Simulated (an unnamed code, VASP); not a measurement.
## Two plane-wave programs on MnSb

Contents of INCAR:

```
SYSTEM = MnSb
PREC = Accurate
ENCUT = 520
EDIFF = 1E-7
ISMEAR = -1
SIGMA = 0.1
LREAL = .False.
LASPH = .True.
NELM = 150
ALGO = Normal
ISIF = 2
LWAVE = .False.
LCHARG = .False.
ISPIN = 2
MAGMOM = 4 4 0 0
LORBIT = 11
LMAXMIX = 4
GGA = PS
NBANDS = 30
```

KPOINTS

```
regular mesh
0
Gamma
  9 9 5
  0 0 0
```

Contents of POSCAR:

```
MnSb
1.0
    4.1500000000      0.0000000000      0.0000000000
   -2.0750000000      3.5940054257      0.0000000000
    0.0000000000      0.0000000000      5.7800000000
Mn Sb
2 2
Direct
    0.0000000000      0.0000000000      0.0000000000
    0.0000000000      0.0000000000      0.5000000000
    0.3333333333      0.6666666667      0.2500000000
    0.6666666667      0.3333333333      0.7500000000
```

Input for the unnamed code:

```yaml
crystal:
  lattice:
    - [4.15, 0.0, 0.0]
    - [-2.075, 3.5940054257, 0.0]
    - [0.0, 0.0, 5.78]
  atoms:
    - { symbol: Mn, position: [0.0, 0.0, 0.0], spin: 4.0 }
    - { symbol: Mn, position: [0.0, 0.0, 0.5], spin: 4.0 }
    - { symbol: Sb, position: [0.3333333333, 0.6666666667, 0.25] }
    - { symbol: Sb, position: [0.6666666667, 0.3333333333, 0.75] }
magnetization:
  spin_polarized: true
kpoints:
  mp_grid: { grid: [9, 9, 5] }
scf:
  occupations: { method: fermi_dirac, width: 0.1 }
  lower_state_search: "off"
hamiltonian:
  xc: pbesol
  pseudopotentials: { kind: paw }
output:
  forces: true
  stress: true
  eigenvalues: true
```

Alike in both runs: task single point; functional PBEsol; k mesh 9 × 9 × 5; occupations fermi-dirac, width 0.1 eV; collinear spin.

|  | VASP | unnamed code |
| --- | --- | --- |
| version | VASP 6.6.1 | unnamed code |
| potentials or method | VASP PAW PBE potentials, release 64 (Mn_pv, Sb) | PAW with the unnamed code's default frozen-core files, scalar-relativistic |
| plane-wave cutoff (eV) | 520 | 420 |
| valence electrons in the cell | 36 | 60 |

VASP gave:

| Property | Result |
| --- | --- |
| pressure (GPa) | -7.0 |
| traceless stress, the component that is largest in VASP (GPa) | -0.81 |
| net moment per atom (μB) | 1.68 |
| size of the moment on the site where the two differ most (μB) | 3.38 |

Problem. Estimate the unnamed code's values.

Solution. Pressure (GPa): -7.0; traceless stress, the component that is largest in VASP (GPa): -0.80; net moment per atom (μB): 1.68; size of the moment on the site where the two differ most (μB): 3.42.

VASP's potentials were made for PBE, not for PBEsol. Site moments also hang on the region over which each program counts them. With one functional, cell and mesh, what is left measures potentials, basis and numerics. VASP's potentials hold 36 valence electrons a cell and the unnamed code's 60, so a difference there can come from the potentials and not from the codes.

Spin-orbit coupling is off throughout.

How long it took:

|  | unnamed code | VASP |
| --- | --- | --- |
| wall time | 9.5 s | not given |
| run on | 2 threads | 1 core |
| processor | Arm Neoverse V1 | Intel Xeon Platinum 8375C (Ice Lake) |
| launch command | `dft run input.yaml --threads 2 --pin off --max-ram 6144MiB --backend cpu --events-out ev --progress --plain --runs-dir out` | `mpirun -np 1 vasp_std > vasp.out` |

Each time is that of a single run on a shared host, so it is rough. A run may also have computed things that aren't shown. The unnamed code was a development build. These times show the scale of the cost.
